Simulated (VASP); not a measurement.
**BaTe: relaxation of cell and atoms with PBE**

Crystal: BaTe.

```
Ba Te
1.0
     4.99507    0.00000    0.00000
    -2.49753    4.32585    0.00000
     0.00000    0.00000   12.23532
Ba Te
3 3
Direct
  0.00000 0.00000 0.00000
  0.33333 0.66667 0.33333
  0.66667 0.33333 0.66667
  0.66667 0.33333 0.16667
  0.00000 0.00000 0.50000
  0.33333 0.66667 0.83333
```

```json
{
  "Program": "VASP 6.6.1",
  "Task": "relaxation of cell and atoms",
  "Functional": "PBE",
  "Potentials or basis": "VASP PAW PBE potentials, release 64 (Ba_sv, Te)",
  "Cutoff": "600 eV",
  "k mesh": "6 × 6 × 4",
  "Occupations": "gaussian, width 0.02 eV",
  "Spin": "no spin polarisation",
  "Dipole correction": "no",
  "Further INCAR settings": "ALGO = Normal; EDIFF = 1e-07; IBRION = 2; EDIFFG = -0.005; NSW = 100; ISIF = 3"
}
```

```json
{
  "Relaxed volume": "44.53 Å³/atom",
  "Relaxed cell": "a = 5.013 Å, b = 5.013 Å, c = 12.278 Å, α = 90.00°, β = 90.00°, γ = 120.00°",
  "Space group after relaxing (to 0.1 Å)": "Fm-3m (No. 225)",
  "Energy gained by relaxing": "0.4 meV/atom",
  "Ionic steps": "3",
  "Pressure after relaxing": "0.0 GPa",
  "Band gap on the k mesh": "1.60 eV"
}
```

The path:
| step | energy change (eV) | largest force (eV/Å) | pressure (GPa) | volume (Å³) |
| --- | --- | --- | --- | --- |
| 1 | 0.0000 | 0.0000 | 0.31 | 264.38 |
| 2 | -0.0026 | 0.0000 | -0.05 | 267.62 |
| 3 | -0.0027 | 0.0000 | 0.00 | 267.18 |

Final structure:
```
Ba Te
1.0
     5.01271    0.00000    0.00000
    -2.50635    4.34113    0.00000
     0.00000    0.00000   12.27807
Ba Te
3 3
Direct
  0.00000 0.00000 0.00000
  0.33333 0.66667 0.33333
  0.66667 0.33333 0.66667
  0.66667 0.33333 0.16667
  0.00000 0.00000 0.50000
  0.33333 0.66667 0.83333
```

Levels at points of the mesh, in eV from the valence-band top:
```csv
k point,band 21,band 22,band 23,band 24,band 25,band 26,band 27,band 28
"(0.00, 0.00, 0.00)",-0.85,0.00,0.00,0.00,2.77,2.95,2.95,2.95
"(0.50, 0.00, 0.00)",-0.91,-0.91,-0.38,-0.38,1.60,3.32,3.32,4.37
"(0.00, 0.00, 0.50)",-0.35,-0.35,-0.35,-0.35,2.97,2.97,3.27,3.27
"(0.50, 0.00, 0.50)",-0.79,-0.79,-0.57,-0.57,2.16,2.16,4.14,4.66
```

Run time: 7.4 min on 2 MPI ranks on Intel(R) Xeon(R) Platinum 8259CL CPU @ 2.50GHz (Skylake/Cascade Lake), on a shared host, peak memory 0.54 GiB a rank.

Caveat: spin-orbit coupling is left out, which moves the levels of the heavy elements. A k mesh can miss the band edges.
